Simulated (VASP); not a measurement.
# SnO (I-4m2) in VASP: single point with r2SCAN

Aim: the single point of SnO with r2SCAN.

Everything below comes from runs of VASP 6.6.1. Logs are shortened: lines on timing, memory, paths and dates and some standing lists are left out, and cuts for length are marked.

### Step 1. The cell of the first run

The structure is tetragonal, space group I-4m2 (No. 119). The conventional cell has a = 3.640 Å, b = 3.640 Å, c = 5.416 Å, α = 90.00°, β = 90.00°, γ = 90.00°. Within 3.0 Å of Sn (site symmetry -4m2) lie 4 O at 2.27 Å. O (site symmetry -4m2) has 4 Sn at 2.27 Å within 3.0 Å.

### Step 2. Single point, r2SCAN (biaxial xy strain -5.0%)

POSCAR reads:

```
SnO
1.0
    0.0000000000      2.5741580891      2.7082147176
    2.5741580891      0.0000000000      2.7082147176
    2.5741580891      2.5741580891      0.0000000000
Sn O
1 1
Direct
    0.0000000000      0.0000000000      0.0000000000
    0.2500000000      0.2500000000      0.2500000000
```

INCAR.step1 reads:

```
SYSTEM = SnO
ALGO     = Normal         ! electronic algorithm
EDIFF    = 1E-5           ! SCF threshold, eV
ENCUT    = 660            ! plane-wave cutoff, eV
GGA      = PE             ! functional
GGA_COMPAT= .False.      
ISMEAR   = -1             ! smearing method
LASPH    = .True.         ! aspherical terms in the spheres
LCHARG   = .False.        ! write CHGCAR
LREAL    = .False.        ! projectors in reciprocal space
LWAVE    = .True.         ! write WAVECAR
NBANDS   = 17             ! bands
NELM     = 120            ! most SCF steps
PREC     = Accurate       ! precision mode
SIGMA    = 0.02           ! smearing width, eV
```

INCAR.step2 reads:

```
SYSTEM = SnO
ALGO     = Normal         ! electronic algorithm
EDIFF    = 1E-6           ! SCF threshold, eV
ENCUT    = 660            ! plane-wave cutoff, eV
GGA_COMPAT= .False.      
ISIF     = 2              ! what is computed and relaxed
ISMEAR   = -1             ! smearing method
ISTART   = 1            
LASPH    = .True.         ! aspherical terms in the spheres
LCHARG   = .False.        ! write CHGCAR
LMIXTAU  = .True.       
LREAL    = .False.        ! projectors in reciprocal space
LWAVE    = .False.        ! write WAVECAR
METAGGA  = R2SCAN         ! meta-GGA
NBANDS   = 17             ! bands
NELM     = 120            ! most SCF steps
PREC     = Accurate       ! precision mode
SIGMA    = 0.02           ! smearing width, eV
```

KPOINTS reads:

```
k-points
0
Gamma
  8 8 8
  0 0 0
```

Potentials or basis: VASP PAW PBE potentials, release 64 (Sn_d, O).

The run is started by

```
> cat potpaw_PBE.64/Sn_d/POTCAR potpaw_PBE.64/O/POTCAR > POTCAR
> cp INCAR.step1 INCAR
> mpirun -np 1 vasp_std > vasp.out
> cp INCAR.step2 INCAR
> mpirun -np 1 vasp_std > vasp.out
```

OUTCAR:

```text
SYSTEM = SnO
   EDIFF = 1E-6
   ENCUT = 660
   ISIF = 2
   ISMEAR = -1
   ISTART = 1
   LASPH = .True.
   LREAL = .False.
   METAGGA = R2SCAN
   NELM = 120
   PREC = Accurate

 ion  position               nearest neighbor table
   1  0.000  0.000  0.000-   2 2.27   2 2.27   2 2.27   2 2.27
   2  0.250  0.250  0.250-   1 2.27   1 2.27   1 2.27   1 2.27

  LATTYP: Found a body centered tetragonal cell.
 ALAT       =     3.6404092813
 C/A-ratio  =     1.4878627694

  Lattice vectors:

 A1 = (  -2.5741580891,   0.0000000000,   2.7082147176)
 A2 = (   2.5741580891,   0.0000000000,   2.7082147176)
 A3 = (   0.0000000000,   2.5741580891,  -2.7082147176)

Analysis of symmetry for initial positions (statically):
=====================================================================
 Subroutine PRICEL returns:
 Original cell was already a primitive cell.

 Routine SETGRP: Setting up the symmetry group for a
 body centered tetragonal supercell.

 Subroutine GETGRP returns: Found  8 space group operations
 (whereof  8 operations were pure point group operations)
 out of a pool of 16 trial point group operations.

The static configuration has the point symmetry D_2d.

Analysis of symmetry for dynamics (positions and initial velocities):
=====================================================================
 Subroutine PRICEL returns:
 Original cell was already a primitive cell.

 Routine SETGRP: Setting up the symmetry group for a
 body centered tetragonal supercell.

 Subroutine GETGRP returns: Found  8 space group operations
 (whereof  8 operations were pure point group operations)
 out of a pool of 16 trial point group operations.

The dynamic configuration has the point symmetry D_2d.

 Subroutine INISYM returns: Found  8 space group operations
 (whereof  8 operations are pure point group operations),
 and found     1 'primitive' translations

----------------------------------------------------------------------------------------

                                     Primitive cell

  volume of cell :      35.8908

  direct lattice vectors                    reciprocal lattice vectors
     0.000000000  2.574158089  2.708214718    -0.194238265  0.194238265  0.184623470
     2.574158089  0.000000000  2.708214718     0.194238265 -0.194238265  0.184623470
     2.574158089  2.574158089  0.000000000     0.194238265  0.194238265 -0.184623470

  length of vectors
     3.736404264  3.736404264  3.640409281     0.330972556  0.330972556  0.330972556

  position of ions in fractional coordinates (direct lattice)
     0.000000000  0.000000000  0.000000000
     0.250000000  0.250000000  0.250000000

  ion indices of the primitive-cell ions
   primitive index   ion index
                 1           1
                 2           2

----------------------------------------------------------------------------------------

 KPOINTS: k-points

Automatic generation of k-mesh.
 Grid dimensions read from file:
 generate k-points for:    8    8    8

 Generating k-lattice:

  Cartesian coordinates                     Fractional coordinates (reciprocal lattice)
    -0.024279783  0.024279783  0.023077934     0.125000000 -0.000000000  0.000000000
     0.024279783 -0.024279783  0.023077934    -0.000000000  0.125000000  0.000000000
     0.024279783  0.024279783 -0.023077934     0.000000000  0.000000000  0.125000000

  Length of vectors
     0.041371569  0.041371569  0.041371569

  Shift w.r.t. Gamma in fractional coordinates (k-lattice)
     0.000000000  0.000000000  0.000000000

 Subroutine IBZKPT returns following result:
 ===========================================

 Found     59 irreducible k-points:

 Following reciprocal coordinates:
            Coordinates               Weight
  0.000000  0.000000  0.000000      1.000000
  0.125000  0.000000  0.000000      8.000000
  0.250000  0.000000  0.000000      8.000000
  0.375000  0.000000  0.000000      8.000000
  0.500000  0.000000  0.000000      4.000000
  0.125000  0.125000  0.000000      2.000000
[... 16 lines left out ...]
  0.250000  0.000000  0.125000     16.000000
  0.375000  0.000000  0.125000     16.000000
 [... further k-points ...]
   k-points           NKPTS =     59   k-points in BZ     NKDIM =     59   number of bands    NBANDS=     17
   number of dos      NEDOS =    301   number of ions     NIONS =      2
   total plane-waves  NPLWV =  32768
   dimension x,y,z NGX =    32 NGY =   32 NGZ =   32
   dimension x,y,z NGXF=    64 NGYF=   64 NGZF=   64
   ions per type =               1   1
   NGX,Y,Z   is equivalent  to a cutoff of  14.24, 14.24, 14.61 a.u.
   NGXF,Y,Z  is equivalent  to a cutoff of  28.48, 28.48, 29.23 a.u.
 SYSTEM =  SnO
   PREC   = accura    normal or accurate (medium, high low for compatibility)
   ISTART =      1    job   : 0-new  1-cont  2-samecut
   ICHARG =      0    charge: 1-file 2-atom 10-const
   ISPIN  =      1    spin polarized calculation?
   LNONCOLLINEAR =      F non collinear calculations
   LSORBIT =      F    spin-orbit coupling
   LASPH  =      T    aspherical Exc in radial PAW
   ENCUT  =  660.0 eV  48.51 Ry    6.96 a.u.   7.83  7.83  7.63*2*pi/ulx,y,z
   NELM   =    120;   NELMIN=  2; NELMDL=  0     # of ELM steps
   EDIFF  = 0.1E-05   stopping-criterion for ELM
   LREAL  =      F    real-space projection
   EDIFFG = 0.1E-04   stopping-criterion for IOM
   NSW    =      0    number of steps for IOM
   IBRION =     -1    ionic relax: 0-MD 1-quasi-New 2-CG
   NFREE  =      0    steps in history (QN), initial steepest desc. (CG)
   ISIF   =      2    stress and relaxation
   ISYM   =      2    0-nonsym 1-usesym 2-fastsym
   POTIM  = 0.5000    time-step for ionic-motion
   TEBEG  =    0.0;   TEEND  =   0.0 temperature during run
   PSTRESS=    0.0 pullay stress
   NELECT =      20.0000    total number of electrons
   NUPDOWN=      -1.0000    fix difference up-down
   EMIN   =  10.00;   EMAX   =-10.00  energy-range for DOS
   EFERMI =   0.00;   METHOD = LEGACY
   ISMEAR =    -1;   SIGMA  =   0.02  broadening in eV -4-tet -1-fermi 0-gaus
   EFERMI_NEDOS =   21; number of points for ismear=-14 and -15
   IALGO  =     38    algorithm
   IMIX   =      4    mixing-type and parameters
     AMIX     =   0.40;   BMIX     =  1.00
     AMIX_MAG =   1.60;   BMIX_MAG =  1.00
  volume/ion in A,a.u.               =      17.95       121.10
  Fermi-wavevector in a.u.,A,eV,Ry     =   1.347174  2.545790 24.692907  1.814877
  Thomas-Fermi vector in A             =   2.474946
   LORBIT       =      0    0 simple, 1 ext, 2 COOP (PROOUT), +10 PAW based schemes
   METAGGA = R2SCAN    functional components
   LHFCALC =     F    Hartree Fock is set to
   AEXX    =    0.0000 exact exchange contribution
   IVDW    =     0    specifies the selected vdW correction
   LEPSILON=     F    determine dielectric tensor
   LRPA    =     F    only Hartree local field effects (RPA)
 non-spin polarized calculation
  energy-cutoff  :      660.00
  volume of cell :       35.89
 maximum number of plane-waves:      1400
   NGX = 15   NGY = 15   NGZ = 15

 number of electron      20.0000004 magnetization

 Free energy of the ion-electron system (eV)
  ---------------------------------------------------
  ext. energy  EPLUGINS =         0.00000000
  ---------------------------------------------------
  free energy    TOTEN  =       -32.11513032 eV

  energy without entropy =      -32.11466674  energy(sigma->0) =      -32.11489853

 E-fermi :   7.4683     XC(G=0): -10.8594

 val. band max:        7.4657756746   @ k =  -0.1250   0.5000   0.3750
 cond. band min:       7.4711214682   @ k =  -0.3750   0.1250   0.5000
 fundamental gap:      0.0053457936
 Fermi energy:         7.4682877776

 k-point     1 :       0.0000    0.0000    0.0000
  band No.  band energies     occupation
      1     -15.4007      2.00000
      2     -15.3793      2.00000
      3     -15.3793      2.00000
      4     -15.3081      2.00000
      5     -15.2941      2.00000
      6     -13.7981      2.00000
[... 9 lines left out ...]
     16      19.9403      0.00000
     17      19.9403      0.00000

 k-point     2 :       0.1250    0.0000    0.0000
  band No.  band energies     occupation
      1     -15.4478      2.00000
      2     -15.3853      2.00000
      3     -15.3726      2.00000
      4     -15.3058      2.00000
      5     -15.2950      2.00000
      6     -13.6568      2.00000
[... 9 lines left out ...]
     16      19.2879      0.00000
     17      19.4968      0.00000

 k-point     3 :       0.2500    0.0000    0.0000
  band No.  band energies     occupation
      1     -15.5685      2.00000
      2     -15.3735      2.00000
      3     -15.3599      2.00000
      4     -15.2965      2.00000
      5     -15.2932      2.00000
      6     -13.3251      2.00000
[... 9 lines left out ...]
     16      18.8178      0.00000
     17      21.3744      0.00000

 k-point     4 :       0.3750    0.0000    0.0000
  band No.  band energies     occupation
      1     -15.6695      2.00000
      2     -15.3688      2.00000
      3     -15.3542      2.00000
      4     -15.2842      2.00000
      5     -15.2793      2.00000
      6     -12.9920      2.00000
[... 9 lines left out ...]
     16      19.1217      0.00000
     17      21.6297      0.00000
[... 343 lines left out ...]
      1     -15.4683      2.00000
      2     -15.3832      2.00000
      3     -15.3669      2.00000
      4     -15.3069      2.00000
      5     -15.2959      2.00000
      6     -13.6071      2.00000
[... 9 lines left out ...]
     16      19.8144      0.00000
     17      20.8096      0.00000

 k-point    23 :       0.2500    0.0000    0.1250
  band No.  band energies     occupation
      1     -15.5677      2.00000
      2     -15.3658      2.00000
      3     -15.3549      2.00000
      4     -15.3087      2.00000
      5     -15.2903      2.00000
      6     -13.3424      2.00000
[... 9 lines left out ...]
     16      20.2984      0.00000
     17      21.3629      0.00000

 k-point    24 :       0.3750    0.0000    0.1250
  band No.  band energies     occupation
      1     -15.6653      2.00000
      2     -15.3584      2.00000
      3     -15.3490      2.00000
      4     -15.3017      2.00000
      5     -15.2777      2.00000
      6     -13.0142      2.00000
[... 9 lines left out ...]
     16      20.1467      0.00000
     17      22.0978      0.00000

 [... further k-points ...]

------------------------ aborting loop because EDIFF is reached ----------------------------------------

  FORCE on cell =-STRESS in cart. coord.  units (eV):
  Direction    XX          YY          ZZ          XY          YZ          ZX
  --------------------------------------------------------------------------------------
  -------------------------------------------------------------------------------------
  Total        1.6729972      1.6729972      1.8165266      0.0000000     -0.0000000      0.0000000
  in kB       74.6830907     74.6830907     81.0902850      0.0000000     -0.0000000      0.0000000
  external PRESSURE =      76.8188221 kB  Pullay stress =       0.0000000 kB

 VOLUME and BASIS-vectors are now :
 -----------------------------------------------------------------------------
  energy-cutoff  :      660.00
  volume of cell :       35.89
      direct lattice vectors                 reciprocal lattice vectors
     0.000000000  2.574158089  2.708214718    -0.194238265  0.194238265  0.184623470
     2.574158089  0.000000000  2.708214718     0.194238265 -0.194238265  0.184623470
     2.574158089  2.574158089  0.000000000     0.194238265  0.194238265 -0.184623470

 POSITION                                       TOTAL-FORCE (eV/Angst)
 -----------------------------------------------------------------------------------
      0.00000      0.00000      0.00000         0.000000      0.000000      0.000000
      1.28708      1.28708      1.35411        -0.000000     -0.000000      0.000000
 -----------------------------------------------------------------------------------
    total drift:                                0.000000      0.000000     -0.000001

  FREE ENERGIE OF THE ION-ELECTRON SYSTEM (eV)
  ---------------------------------------------------
  free  energy   TOTEN  =       -32.1151303194 eV

  energy  without entropy=      -32.1146667355  energy(sigma->0) =      -32.11489853
```

It took 4.1 min on 1 thread of Intel Xeon 8481C, shared host; peak memory 0.22 GiB.

Results:

| Quantity | Value |
| --- | --- |
| Free energy | -32.1151 eV |
| Pressure | 7.7 GPa |
| Band gap on the k mesh | zero (bands 10 and 11 overlap by 0.25 eV) |

Stress tensor (GPa, compression positive):
```
7.47 0.00 0.00
0.00 7.47 0.00
0.00 0.00 8.11
```

Caveat: the cell differs from its parent crystal (biaxial xy strain -5.0%); the cell stands under pressure; the structure was generated, so it needn't be the stable form of SnO; semilocal functionals underestimate gaps, and a narrow one can read as zero; the PAW data sets were made with another functional, which shifts forces and pressure a little; spin-orbit coupling is left out, which moves the levels of the heavy elements.
